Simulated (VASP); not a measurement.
# SnSeS in VASP: relaxation of the atoms with PBE+D3(BJ)

Aim: the relaxation of the atoms of SnSeS with PBE+D3(BJ).

Everything below comes from runs of VASP 6.6.1. Logs are shortened: lines on timing, memory, paths and dates and some standing lists are left out, and cuts for length are marked.

### Step 1. The cell of the first run

The cell holds a slab with vacuum, 6 atoms: a = 3.760 Å, b = 3.760 Å, c = 26.399 Å, α = 90.00°, β = 90.00°, γ = 120.00°.

### Step 2. Relaxation of the atoms, PBE+D3(BJ)

INCAR reads:

```
PREC = Accurate
ENCUT = 450
EDIFF = 1E-7
ISMEAR = 0
SIGMA = 0.05
LREAL = F
LASPH = T
NELM = 120
ALGO = Normal
ISIF = 2
LWAVE = F
LCHARG = F
LDIPOL = T
IDIPOL = 3
DIPOL = 0.5 0.5 0.501
GGA = PE
IVDW = 12
IBRION = 2
NSW = 60
EDIFFG = -0.04
GGA_COMPAT = F
NELMIN = 4
NELMDL = -8
```

KPOINTS reads:

```
Automatic mesh
0
Gamma
  9 9 1
```

POSCAR reads:

```
SnSeS
1.0
    3.7602027100      0.0000000000      0.0000000000
   -1.8801013600      3.2564310700      0.0000000000
    0.0000000000      0.0000000000     26.3992460649
Se Sn S
2 2 2
Direct
    0.0000000000      0.0000000000      0.3219788921
    0.0000000000      0.0000000000      0.5630473302
    0.3333333300      0.6666666600      0.3822304957
    0.3333333300      0.6666666600      0.6232989338
    0.6666666700      0.3333333400      0.4369526698
    0.6666666700      0.3333333400      0.6780211079
```

Potentials or basis: VASP PAW PBE potentials, release 64 (Se, Sn_d, S).

Launch:

```
$ cat potpaw_PBE.64/Se/POTCAR potpaw_PBE.64/Sn_d/POTCAR potpaw_PBE.64/S/POTCAR > POTCAR
$ mpirun -np 1 vasp_std > vasp.out
```

OUTCAR:

```text
PREC = Accurate
   ENCUT = 450
   EDIFF = 1E-7
   ISMEAR = 0
   LREAL = F
   LASPH = T
   NELM = 120
   ISIF = 2
   GGA = PE
   IVDW = 12
   IBRION = 2
   NSW = 60
   EDIFFG = -0.04
   NELMIN = 4
   NELMDL = -8
 IVDW          = 12

 ion  position               nearest neighbor table
   1  0.000  0.000  0.322-   3 2.69   3 2.69   3 2.69
   2  0.000  0.000  0.563-   4 2.69   4 2.69   4 2.69
   3  0.333  0.667  0.382-   5 2.61   5 2.61   5 2.61   1 2.69   1 2.69   1 2.69
   4  0.333  0.667  0.623-   6 2.61   6 2.61   6 2.61   2 2.69   2 2.69   2 2.69
   5  0.667  0.333  0.437-   3 2.61   3 2.61   3 2.61
   6  0.667  0.333  0.678-   4 2.61   4 2.61   4 2.61

  LATTYP: Found a hexagonal cell.
 ALAT       =     3.7602027100
 C/A-ratio  =     7.0206975796

  Lattice vectors:

 A1 = (   3.7602027100,   0.0000000000,   0.0000000000)
 A2 = (  -1.8801013600,   3.2564310700,   0.0000000000)
 A3 = (   0.0000000000,   0.0000000000,  26.3992460649)

Analysis of symmetry for initial positions (statically):
=====================================================================
 Subroutine PRICEL returns:
 Original cell was already a primitive cell.

 Routine SETGRP: Setting up the symmetry group for a
 hexagonal supercell.

 Subroutine GETGRP returns: Found  6 space group operations
 (whereof  6 operations were pure point group operations)
 out of a pool of 24 trial point group operations.

The static configuration has the point symmetry C_3v.

Analysis of symmetry for dynamics (positions and initial velocities):
=====================================================================
 Subroutine PRICEL returns:
 Original cell was already a primitive cell.

 Routine SETGRP: Setting up the symmetry group for a
 hexagonal supercell.

 Subroutine GETGRP returns: Found  6 space group operations
 (whereof  6 operations were pure point group operations)
 out of a pool of 24 trial point group operations.

The dynamic configuration has the point symmetry C_3v.

 Subroutine INISYM returns: Found  6 space group operations
 (whereof  6 operations are pure point group operations),
 and found     1 'primitive' translations

----------------------------------------------------------------------------------------

                                     Primitive cell

  volume of cell :     323.2546

  direct lattice vectors                    reciprocal lattice vectors
     3.760202710  0.000000000  0.000000000     0.265943109  0.153542326  0.000000000
    -1.880101360  3.256431070  0.000000000     0.000000000  0.307084651  0.000000000
     0.000000000  0.000000000 26.399246065     0.000000000  0.000000000  0.037879870

  length of vectors
     3.760202710  3.760202712 26.399246065     0.307084652  0.307084651  0.037879870

  position of ions in fractional coordinates (direct lattice)
     0.000000000  0.000000000  0.321978892
     0.000000000  0.000000000  0.563047330
     0.333333330  0.666666660  0.382230496
     0.333333330  0.666666660  0.623298934
     0.666666670  0.333333340  0.436952670
     0.666666670  0.333333340  0.678021108

  ion indices of the primitive-cell ions
   primitive index   ion index
                 1           1
                 2           2
                 3           3
                 4           4
                 5           5
                 6           6

----------------------------------------------------------------------------------------

 KPOINTS: Automatic mesh

Automatic generation of k-mesh.
 Grid dimensions read from file:
 generate k-points for:    9    9    1

 Generating k-lattice:

  Cartesian coordinates                     Fractional coordinates (reciprocal lattice)
     0.029549234  0.017060258  0.000000000     0.111111111  0.000000000  0.000000000
     0.000000000  0.034120517  0.000000000     0.000000000  0.111111111  0.000000000
     0.000000000  0.000000000  0.037879870     0.000000000  0.000000000  1.000000000

  Length of vectors
     0.034120517  0.034120517  0.037879870

  Shift w.r.t. Gamma in fractional coordinates (k-lattice)
     0.000000000  0.000000000  0.000000000

 Subroutine IBZKPT returns following result:
 ===========================================

 Found     12 irreducible k-points:

 Following reciprocal coordinates:
            Coordinates               Weight
  0.000000  0.000000  0.000000      1.000000
  0.111111  0.000000  0.000000      6.000000
  0.222222 -0.000000  0.000000      6.000000
  0.333333  0.000000  0.000000      6.000000
  0.444444 -0.000000  0.000000      6.000000
  0.111111  0.111111  0.000000      6.000000
  0.222222  0.111111  0.000000     12.000000
  0.333333  0.111111  0.000000     12.000000
  0.444444  0.111111  0.000000      6.000000
  0.222222  0.222222  0.000000      6.000000
  0.333333  0.222222  0.000000     12.000000
  0.333333  0.333333  0.000000      2.000000
   k-points           NKPTS =     12   k-points in BZ     NKDIM =     12   number of bands    NBANDS=     31
   number of dos      NEDOS =    301   number of ions     NIONS =      6
   total plane-waves  NPLWV = 150528
   dimension x,y,z NGX =    28 NGY =   28 NGZ =  192
   dimension x,y,z NGXF=    56 NGYF=   56 NGZF=  384
   ions per type =               2   2   2
   NGX,Y,Z   is equivalent  to a cutoff of  12.38, 12.38, 12.09 a.u.
   NGXF,Y,Z  is equivalent  to a cutoff of  24.76, 24.76, 24.18 a.u.
 SYSTEM =  unknown system
   PREC   = accura    normal or accurate (medium, high low for compatibility)
   ISTART =      0    job   : 0-new  1-cont  2-samecut
   ICHARG =      2    charge: 1-file 2-atom 10-const
   ISPIN  =      1    spin polarized calculation?
   LNONCOLLINEAR =      F non collinear calculations
   LSORBIT =      F    spin-orbit coupling
   LASPH  =      T    aspherical Exc in radial PAW
   ENCUT  =  450.0 eV  33.07 Ry    5.75 a.u.   6.50  6.50 45.66*2*pi/ulx,y,z
   NELM   =    120;   NELMIN=  4; NELMDL= -8     # of ELM steps
   EDIFF  = 0.1E-06   stopping-criterion for ELM
   LREAL  =      F    real-space projection
   EDIFFG = -.4E-01   stopping-criterion for IOM
   NSW    =     60    number of steps for IOM
   IBRION =      2    ionic relax: 0-MD 1-quasi-New 2-CG
   NFREE  =      1    steps in history (QN), initial steepest desc. (CG)
   ISIF   =      2    stress and relaxation
   ISYM   =      2    0-nonsym 1-usesym 2-fastsym
   POTIM  = 0.5000    time-step for ionic-motion
   TEBEG  =    0.0;   TEEND  =   0.0 temperature during run
   PSTRESS=    0.0 pullay stress
   NELECT =      52.0000    total number of electrons
   NUPDOWN=      -1.0000    fix difference up-down
   EMIN   =  10.00;   EMAX   =-10.00  energy-range for DOS
   EFERMI =   0.00;   METHOD = LEGACY
   ISMEAR =     0;   SIGMA  =   0.05  broadening in eV -4-tet -1-fermi 0-gaus
   EFERMI_NEDOS =   21; number of points for ismear=-14 and -15
   IALGO  =     38    algorithm
   IMIX   =      4    mixing-type and parameters
     AMIX     =   0.40;   BMIX     =  1.00
     AMIX_MAG =   1.60;   BMIX_MAG =  1.00
  volume/ion in A,a.u.               =      53.88       363.57
  Fermi-wavevector in a.u.,A,eV,Ry     =   0.890351  1.682519 10.785667  0.792724
  Thomas-Fermi vector in A             =   2.012030
   LORBIT       =      0    0 simple, 1 ext, 2 COOP (PROOUT), +10 PAW based schemes
   GGA     = PE    functional components
   LHFCALC =     F    Hartree Fock is set to
   AEXX    =    0.0000 exact exchange contribution
   IVDW    =    12    specifies the selected vdW correction
   LEPSILON=     F    determine dielectric tensor
   LRPA    =     F    only Hartree local field effects (RPA)
 conjugate gradient relaxation of ions
 non-spin polarized calculation
 Gauss-broadening in eV      SIGMA  =   0.05
  energy-cutoff  :      450.00
  volume of cell :      323.25
 maximum number of plane-waves:      7087
 NGX is ok and might be reduce to    28
   NGX = 13   NGY = 13   NGZ = 91

--------------------------------------- Ionic step        1  -------------------------------------------

 number of electron      52.0000010 magnetization

 Free energy of the ion-electron system (eV)
  ---------------------------------------------------
  ext. energy  EPLUGINS =         0.00000000
  ---------------------------------------------------
  free energy    TOTEN  =       -24.96973468 eV

  energy without entropy =      -24.96973468  energy(sigma->0) =      -24.96973468

------------------------ aborting loop because EDIFF is reached ----------------------------------------

 Edisp (eV)   -1.67342

 E8    (eV) :    -0.7332

  FORCE on cell =-STRESS in cart. coord.  units (eV):
  Direction    XX          YY          ZZ          XY          YZ          ZX
  --------------------------------------------------------------------------------------
  -------------------------------------------------------------------------------------
  Total      -0.09710    -0.09710     0.71529     0.00000     0.00000    -0.00000
  in kB      -0.48128    -0.48128     3.54527     0.00000     0.00000    -0.00000
  external pressure =        0.86 kB  Pullay stress =        0.00 kB
[... 109 lines left out ...]
  FREE ENERGIE OF THE ION-ELECTRON SYSTEM (eV)
  ---------------------------------------------------
  free  energy   TOTEN  =       -26.6532673447 eV

  energy  without entropy=      -26.6532673447  energy(sigma->0) =      -26.65326734

[... ionic steps 4 to 19 ...]

--------------------------------------- Ionic step       20  -------------------------------------------

 number of electron      52.0000006 magnetization

------------------------ aborting loop because EDIFF is reached ----------------------------------------

 Edisp (eV)   -1.75076

 E8    (eV) :    -0.7675
[... 77 lines left out ...]
  energy  without entropy=      -26.6802696106  energy(sigma->0) =      -26.68026961

--------------------------------------- Ionic step       22  -------------------------------------------

 number of electron      52.0000009 magnetization

 dipolmoment           0.000000      0.000000      0.032884 electrons x Angstroem

 Free energy of the ion-electron system (eV)
  ---------------------------------------------------
  ext. energy  EPLUGINS =         0.00000000
  ---------------------------------------------------
  free energy    TOTEN  =       -24.92977747 eV

  energy without entropy =      -24.92977747  energy(sigma->0) =      -24.92977747

 E-fermi :  -1.1201     XC(G=0):  -4.6894

 val. band max:       -1.3609173100   @ k =   0.0000   0.0000   0.0000
 cond. band min:      -0.4613305254   @ k =   0.4444  -0.0000   0.0000
 fundamental gap:      0.8995867845
 Fermi energy:        -1.1200978335

 k-point     1 :       0.0000    0.0000    0.0000
  band No.  band energies     occupation
      1     -22.6364      2.00000
      2     -22.6364      2.00000
      3     -22.6018      2.00000
      4     -22.5840      2.00000
      5     -22.5840      2.00000
      6     -22.4694      2.00000
[... 397 lines left out ...]
     30       3.7792      0.00000
     31       4.6100      0.00000

------------------------ aborting loop because EDIFF is reached ----------------------------------------

 vacuum level on the upper side and lower side of the slab       (xc-potential included)         0.174        -0.334

 Edisp (eV)   -1.75243

 E8    (eV) :    -0.7683

  FORCE on cell =-STRESS in cart. coord.  units (eV):
  Direction    XX          YY          ZZ          XY          YZ          ZX
  --------------------------------------------------------------------------------------
  -------------------------------------------------------------------------------------
  Total      -0.30272    -0.30272     0.06661     0.00000     0.00000     0.00000
  in kB      -1.50040    -1.50040     0.33013     0.00000     0.00000     0.00000
  external pressure =       -0.89 kB  Pullay stress =        0.00 kB
[... 21 lines left out ...]
  FREE ENERGIE OF THE ION-ELECTRON SYSTEM (eV)
  ---------------------------------------------------
  free  energy   TOTEN  =       -26.6822036973 eV

  energy  without entropy=      -26.6822036973  energy(sigma->0) =      -26.68220370

 reached required accuracy - stopping structural energy minimisation

 vacuum level on the upper side and lower side of the slab         4.962         4.447
```

It took 39 min on 1 thread of Intel Xeon 8259CL, shared host; peak memory 0.48 GiB.

Results:

```
Free energy                  : -26.6822 eV
Energy gained by relaxing    : 6.5 meV/atom
Ionic steps                  : 22
Largest force after relaxing : 0.022 eV/Å
Band gap on the k mesh       : 0.90 eV (least direct gap 1.24 eV)
Dispersion energy per atom   : -0.292 eV
```

Forces in eV/Å, atoms in the order of the input:
```
Se   0.000  0.000 -0.020
Se   0.000  0.000 -0.017
Sn   0.000  0.000  0.015
Sn   0.000  0.000  0.022
S    0.000  0.000 -0.002
S    0.000  0.000  0.002
```

Step by step:
```tsv
step	energy change (eV)	largest force (eV/Å)	pressure (GPa)
1	0.0000	0.3219	0.09
2	-0.0085	0.1638	-0.13
3	-0.0101	0.1677	-0.27
4	-0.0118	0.0536	-0.36
5	-0.0118	0.0517	-0.36
6	-0.0122	0.0500	-0.35
7	-0.0134	0.0535	-0.34
8	-0.0156	0.0748	-0.30
9	-0.0195	0.1153	-0.23
10	-0.0247	0.1983	-0.09
11	-0.0243	0.3627	0.21
12	-0.0265	0.2711	0.04
13	-0.0267	0.2696	0.04
14	-0.0272	0.2651	0.04
15	-0.0282	0.2562	0.04
16	-0.0300	0.2383	0.05
17	-0.0330	0.2012	0.06
18	-0.0354	0.1710	0.09
19	-0.0366	0.1416	0.06
20	-0.0387	0.0542	-0.03
21	-0.0371	0.1178	-0.21
22	-0.0390	0.0219	-0.09
```

Final structure:
```
Se Sn S
1.0
     3.76020    0.00000    0.00000
    -1.88010    3.25643    0.00000
     0.00000    0.00000   26.39925
Se Sn S
2 2 2
Cartesian
  0.0000 0.0000 8.7242
  0.0000 0.0000 14.6021
  0.0000 2.1710 10.3375
  0.0000 2.1710 16.2136
  1.8801 1.0855 11.7951
  1.8801 1.0855 17.6712
```

Levels at points of the mesh, in eV from the valence-band top:
```
           k point  band 22  band 23  band 24  band 25  band 26  band 27  band 28  band 29  band 30  band 31
(0.00, 0.00, 0.00)    -0.65    -0.14    -0.14     0.00     0.00     1.43     2.22     3.15     3.39     4.63
```

Caveat: spin-orbit coupling is left out, which moves the levels of the heavy elements.
